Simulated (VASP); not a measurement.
# ZrIn2Sb2: single point with PBEsol+U

ZrIn2Sb2:

```
In Zr Sb
1.0
     2.29234    3.97044    0.00000
    -2.29234    3.97044    0.00000
     0.00000    0.00000    7.86118
In Zr Sb
2 1 2
Direct
  0.33330 0.33340 0.63110
  0.66670 0.66660 0.36890
  0.00000 0.00000 0.00000
  0.33330 0.33340 0.26880
  0.66670 0.66660 0.73120
```

```
Program             : VASP 6.6.1
Task                : single point
Functional          : PBEsol
Potentials or basis : VASP PAW PBE potentials, release 64 (In_d, Zr_sv, Sb)
Cutoff              : 500 eV
k mesh              : 5 × 5 × 3
Occupations         : gaussian, width 0.0279 eV
Spin                : no spin polarisation
Hubbard terms       : Zr d U = 5.0 eV
```

| Item | Value |
| --- | --- |
| Pressure | 3.6 GPa |
| Largest force | 3.014 eV/Å |
| Band gap on the k mesh | zero (bands 24 and 25 overlap by 0.73 eV) |

Forces in eV/Å, atoms in the order of the input:
```
In   0.004 -0.002  0.725
In  -0.004  0.002 -0.725
Zr   0.000  0.000  0.000
Sb   0.003 -0.002 -3.014
Sb  -0.003  0.002  3.014
```

Stress tensor (GPa, compression positive):
```
 3.82  0.01 -0.01
 0.01  3.84  0.00
-0.01  0.00  3.11
```

Levels at points of the mesh, in eV from the Fermi level:
```tsv
k point	band 21	band 22	band 23	band 24	band 25	band 26	band 27	band 28
(0.00, 0.00, 0.00)	-1.06	-1.06	-1.06	-0.86	-0.28	0.13	0.13	0.63
```

Eigenvalues of the final occupation matrices:
```
    site  spin  trace               eigenvalues
site 3 d     1   0.60  0.09 0.09 0.14 0.14 0.15
site 3 d     2   0.60  0.09 0.09 0.14 0.14 0.15
```

Run time: 3.6 min on 1 thread of Intel(R) Xeon(R) Processor (Emerald Rapids) (shared host), peak memory 0.32 GiB.

Caveat: the cell stands under pressure; the PAW data sets were made with another functional, which shifts forces and pressure a little; spin-orbit coupling is left out, which moves the levels of the heavy elements; U without spin polarisation on a metal has little footing; the U is typed as a test and isn't derived for this compound.
